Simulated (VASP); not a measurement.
# Mn (Fm-3m) in VASP: a series of runs, part 2 of 2

VASP 6.6.1. Earlier steps stand in the parts before.

**3. Single point, PBEsol, collinear spin, ferromagnetic start**

This run uses another cell than the first one, of 13.64 Å³/atom, 1.320 times its volume.

Contents of INCAR:

```
SYSTEM = Mn
PREC = Accurate ; ENCUT = 520
EDIFF = 1E-7 ; ISMEAR = 0
SIGMA = 0.1 ; LREAL = .FALSE.
LASPH = .TRUE. ; NELM = 150
ALGO = Normal ; ISIF = 2
LWAVE = .FALSE. ; LCHARG = .TRUE.
ISPIN = 2 ; MAGMOM = 4
LORBIT = 11 ; LMAXMIX = 4
GGA = PS ; LELF = .TRUE.
LVHAR = .TRUE. ; NBANDS = 16
```

Contents of KPOINTS:

```
regular mesh
0
G
  8 8 8
  0 0 0
```

Contents of POSCAR:

```
Mn
1.0
    0.0000000000      1.8965904936      1.8965904936
    1.8965904936      0.0000000000      1.8965904936
    1.8965904936      1.8965904936      0.0000000000
Mn
1
Direct
    0.0000000000      0.0000000000      0.0000000000
```

Potentials or basis: VASP PAW PBE potentials, release 64 (Mn_pv).

Started as:

```bash
> cat potpaw_PBE.64/Mn_pv/POTCAR > POTCAR
> mpirun -np 1 vasp_std > vasp.out
```

It took 26 s on 1 thread of Intel Xeon 8259CL, shared host; peak memory 0.13 GiB.

The run converged. Its results:

| Quantity | Value |
| --- | --- |
| Free energy | -9.0974 eV |
| Pressure | -35.6 GPa |
| Net moment | 1.52 μB per cell |
| Site moments | Mn +1.51 μB |
| Valence electrons inside the program's atomic spheres | Mn 11.61 |

Levels at points of the mesh, in eV from the Fermi level:
Spin up:
```tsv
k point	band 5	band 6	band 7	band 8	band 9	band 10
(0.00, 0.00, 0.00)	-1.33	-1.33	-1.33	-0.42	-0.42	19.67
(0.50, 0.00, 0.00)	-1.54	-1.54	0.19	0.55	0.55	6.29
(0.50, 0.50, 0.00)	-3.24	0.35	0.86	0.86	2.60	9.19
```
Spin down:
```
           k point  band 3  band 4  band 5  band 6  band 7  band 8  band 9  band 10
(0.00, 0.00, 0.00)  -46.65   -7.14   -0.14   -0.14   -0.14    1.43    1.43    19.63
(0.50, 0.00, 0.00)  -46.70   -3.10   -0.06   -0.06    0.42    2.12    2.12     7.21
(0.50, 0.50, 0.00)  -46.78   -2.80   -2.27    2.20    2.20    2.28    2.87    10.21
```

Caveat: the PAW data sets were made with another functional, which shifts forces and pressure a little.

**4. Single point, PBEsol**

This run uses another cell than the first one, of 10.36 Å³/atom, 1.002 times its volume.

Contents of INCAR:

```
SYSTEM = Mn
PREC = Accurate
ENCUT = 520
EDIFF = 1E-6
ISMEAR = 0
SIGMA = 0.1
LREAL = .False.
LASPH = .True.
NELM = 80
ALGO = Fast
ISIF = 2
LWAVE = .False.
LCHARG = .True.
GGA = PS
LELF = .True.
LVHAR = .True.
NBANDS = 12
```

Contents of KPOINTS:

```
Automatic mesh
0
Gamma
  20 20 20
  0 0 0
```

Contents of POSCAR:

```
Mn
1.0
    0.0000000000      1.7300490107      1.7300490107
    1.7300490107      0.0000000000      1.7300490107
    1.7300490107      1.7300490107      0.0000000000
Mn
1
Direct
    0.0000000000      0.0000000000      0.0000000000
```

Started as:

```bash
> cat potpaw_PBE.64/Mn_pv/POTCAR > POTCAR
> mpirun -np 1 vasp_std > vasp.out
```

It took 24 s on 1 thread of Intel Xeon Platinum 8488C (Sapphire Rapids), shared host; peak memory 0.14 GiB.

Results (log left out):

```yaml
Free_energy: -9.6783 eV
Pressure: 0.0 GPa
```

Levels at points of the mesh, in eV from the Fermi level:
```csv
k point,band 4,band 5,band 6,band 7,band 8,band 9,band 10,band 11
"(0.00, 0.00, 0.00)",-8.50,-1.21,-1.21,-1.21,0.56,0.56,21.65,27.67
"(0.50, 0.00, 0.00)",-4.74,-1.35,-1.35,0.53,1.81,1.81,9.45,20.46
"(0.50, 0.50, 0.00)",-4.99,-4.14,1.76,2.15,2.15,3.66,12.73,16.27
```

Caveat: the PAW data sets were made with another functional, which shifts forces and pressure a little; the run has no spin polarisation.

**5. Relaxation of cell and atoms, PBEsol, collinear spin, ferromagnetic start**

This run uses another cell than the first one, of 13.64 Å³/atom, 1.320 times its volume.

Contents of INCAR:

```
PREC = Accurate ; ENCUT = 600
EDIFF = 1E-7 ; ISMEAR = 0
SIGMA = 0.1 ; LREAL = F
LASPH = T ; NELM = 150
ALGO = Fast ; ISIF = 3
LWAVE = F ; LCHARG = F
ISPIN = 2 ; MAGMOM = 0.8
LORBIT = 11 ; LMAXMIX = 4
GGA = PS ; IBRION = 2
NSW = 80 ; EDIFFG = -0.05
```

Contents of KPOINTS:

```
regular mesh
0
Gamma
  8 8 8
```

Contents of POSCAR:

```
Mn
1.0
    0.0000000000      1.8965904936      1.8965904936
    1.8965904936      0.0000000000      1.8965904936
    1.8965904936      1.8965904936      0.0000000000
Mn
1
Direct
    0.0000000000      0.0000000000      0.0000000000
```

Started as:

```bash
> cat potpaw_PBE.64/Mn_pv/POTCAR > POTCAR
> mpirun -np 1 vasp_std > vasp.out
```

Run time: 39 s. Hardware: 1 thread of Intel Xeon Platinum 8488C (Sapphire Rapids), shared host; peak memory 0.16 GiB.

The run converged. Its results:

```yaml
Free_energy: -9.6818 eV
Relaxed_volume: 10.35 Å³/atom
Relaxed_cell: a = 2.446 Å, b = 2.446 Å, c = 2.446 Å, α = 60.00°, β = 60.00°, γ = 60.00°
Space_group_after_relaxing_to_0.05_Å: Fm-3m (No. 225)
Energy_gained_by_relaxing: 596.1 meV/atom
Ionic_steps: 5
Pressure_after_relaxing: 0.0 GPa
Net_moment: 0.00 μB per cell
Valence_electrons_inside_the_program's_atomic_spheres: Mn 12.07
```

The path:
```csv
step,energy change (eV),largest force (eV/Å),pressure (GPa),volume (Å³)
1,0.0000,0.0000,-44.08,13.64
2,0.7690,0.0000,204.34,7.49
3,-0.5907,0.0000,-6.85,10.59
4,-0.5954,0.0000,-2.50,10.43
5,-0.5961,0.0000,-0.04,10.35
```

Final structure:
```cif
data_structure
_symmetry_space_group_name_H-M 'P 1'
_symmetry_Int_Tables_number 1
_cell_length_a 2.4459
_cell_length_b 2.4459
_cell_length_c 2.4459
_cell_angle_alpha 60.000
_cell_angle_beta 60.000
_cell_angle_gamma 60.000
_cell_volume 10.35
loop_
_atom_site_label
_atom_site_type_symbol
_atom_site_fract_x
_atom_site_fract_y
_atom_site_fract_z
_atom_site_occupancy
Mn1 Mn 0.00000 0.00000 0.00000 1
```

Levels at points of the mesh, in eV from the Fermi level:
Spin up:
| k point | band 3 | band 4 | band 5 | band 6 | band 7 | band 8 | band 9 | band 10 |
| --- | --- | --- | --- | --- | --- | --- | --- | --- |
| (0.00, 0.00, 0.00) | -47.52 | -8.56 | -1.27 | -1.27 | -1.27 | 0.51 | 0.51 | 21.58 |
| (0.50, 0.00, 0.00) | -47.63 | -4.81 | -1.40 | -1.40 | 0.47 | 1.77 | 1.77 | 9.41 |
| (0.50, 0.50, 0.00) | -47.83 | -5.05 | -4.20 | 1.72 | 2.10 | 2.10 | 3.60 | 12.69 |
Spin down:
| k point | band 5 | band 6 | band 7 | band 8 | band 9 | band 10 |
| --- | --- | --- | --- | --- | --- | --- |
| (0.00, 0.00, 0.00) | -1.27 | -1.27 | -1.27 | 0.51 | 0.51 | 21.58 |
| (0.50, 0.00, 0.00) | -1.40 | -1.40 | 0.47 | 1.77 | 1.77 | 9.41 |
| (0.50, 0.50, 0.00) | -4.20 | 1.72 | 2.10 | 2.10 | 3.60 | 12.69 |

Caveat: the volume moved by over 15 % at a fixed basis, so the end points are rough; the PAW data sets were made with another functional, which shifts forces and pressure a little.

**6. Relaxation of cell and atoms, PBEsol**

Contents of INCAR:

```
ALGO     = Normal         # electronic algorithm
EDIFF    = 1E-6           # SCF threshold, eV
EDIFFG   = -0.01          # ionic threshold
ENCUT    = 600            # plane-wave cutoff, eV
GGA      = PS             # functional
IBRION   = 2              # ionic algorithm
ISIF     = 3              # what is computed and relaxed
ISMEAR   = 0              # smearing method
LASPH    = True           # aspherical terms in the spheres
LCHARG   = False          # write CHGCAR
LREAL    = False          # projectors in reciprocal space
LWAVE    = False          # write WAVECAR
NELM     = 100            # most SCF steps
NSW      = 80             # ionic steps
PREC     = Accurate       # precision mode
SIGMA    = 0.1            # smearing width, eV
```

Contents of KPOINTS:

```
k-points
0
Gamma
  20 20 20
```

Contents of POSCAR:

```
Mn
1.0
    0.0000000000      1.7287716761      1.7287716761
    1.7287716761      0.0000000000      1.7287716761
    1.7287716761      1.7287716761      0.0000000000
Mn
1
Direct
    0.0000000000      0.0000000000      0.0000000000
```

Potentials or basis: VASP PAW PBE potentials, release 64 (Mn_pv).

Started as:

```bash
> cat potpaw_PBE.64/Mn_pv/POTCAR > POTCAR
> mpirun -np 1 vasp_std > vasp.out
```

It took 40 s on 1 thread of Intel Xeon Platinum 8488C (Sapphire Rapids), shared host; peak memory 0.15 GiB.

It converged, with:

* Free energy: -9.6782 eV
* Relaxed volume: 10.35 Å³/atom
* Relaxed cell: a = 2.446 Å, b = 2.446 Å, c = 2.446 Å, α = 60.00°, β = 60.00°, γ = 60.00°
* Space group after relaxing (to 0.05 Å): Fm-3m (No. 225)
* Energy gained by relaxing: 0.0 meV/atom
* Ionic steps: 3
* Pressure after relaxing: 0.1 GPa

Final structure:
```yaml
crystal:
  lattice:
    - [0.00000, 1.72960, 1.72960]
    - [1.72960, 0.00000, 1.72960]
    - [1.72960, 1.72960, 0.00000]
  atoms:
    - { symbol: Mn, position: [0.00000, 0.00000, 0.00000] }
```

Levels at points of the mesh, in eV from the Fermi level:
| k point | band 3 | band 4 | band 5 | band 6 | band 7 | band 8 | band 9 | band 10 |
| --- | --- | --- | --- | --- | --- | --- | --- | --- |
| (0.00, 0.00, 0.00) | -47.47 | -8.50 | -1.21 | -1.21 | -1.21 | 0.56 | 0.56 | 21.65 |
| (0.50, 0.00, 0.00) | -47.59 | -4.75 | -1.35 | -1.35 | 0.53 | 1.81 | 1.81 | 9.46 |
| (0.50, 0.50, 0.00) | -47.78 | -5.00 | -4.14 | 1.76 | 2.15 | 2.15 | 3.66 | 12.74 |

Caveat: the PAW data sets were made with another functional, which shifts forces and pressure a little; the run has no spin polarisation. Spin polarisation is off, so any magnetic state and its effect on volume and gap are missing.

**7. Summary**

| task | spin | cell | k mesh | cutoff (eV) | gap on the mesh (eV) | pressure (GPa) | moment (μB) | relaxed volume (Å³/atom) |
| --- | --- | --- | --- | --- | --- | --- | --- | --- |
| single point | collinear, ferromagnetic start | a = 2.445 Å, angles 60.0°, 1 atom | 8 × 8 × 8 | 520 | none | 0.4 | 0.00 | - |
| single point | collinear, ferromagnetic start | a = 2.682 Å, angles 60.0°, 1 atom | 8 × 8 × 8 | 520 | none | -35.6 | 1.52 | - |
| single point | off | a = 2.447 Å, angles 60.0°, 1 atom | 20 × 20 × 20 | 520 | none | 0.0 | - | - |
| relaxation of cell and atoms | collinear, ferromagnetic start | relaxed from a = 2.682 Å, angles 60.0°, 1 atom | 8 × 8 × 8 | 600 | none | 0.0 | 0.00 | 10.35 |
| relaxation of cell and atoms | off | relaxed from a = 2.445 Å, angles 60.0°, 1 atom | 20 × 20 × 20 | 600 | none | 0.1 | - | 10.35 |

Alike in all rows: level PBEsol; potentials or basis VASP PAW PBE potentials, release 64 (Mn_pv); smearing gaussian 0.1 eV.

Caveats: some runs use coarse meshes; the PAW data sets were made with another functional, which shifts forces and pressure a little; the volume moved by over 15 % at a fixed basis, so the end points are rough (some runs).

Absolute energies hang on the potentials; compare differences alone.
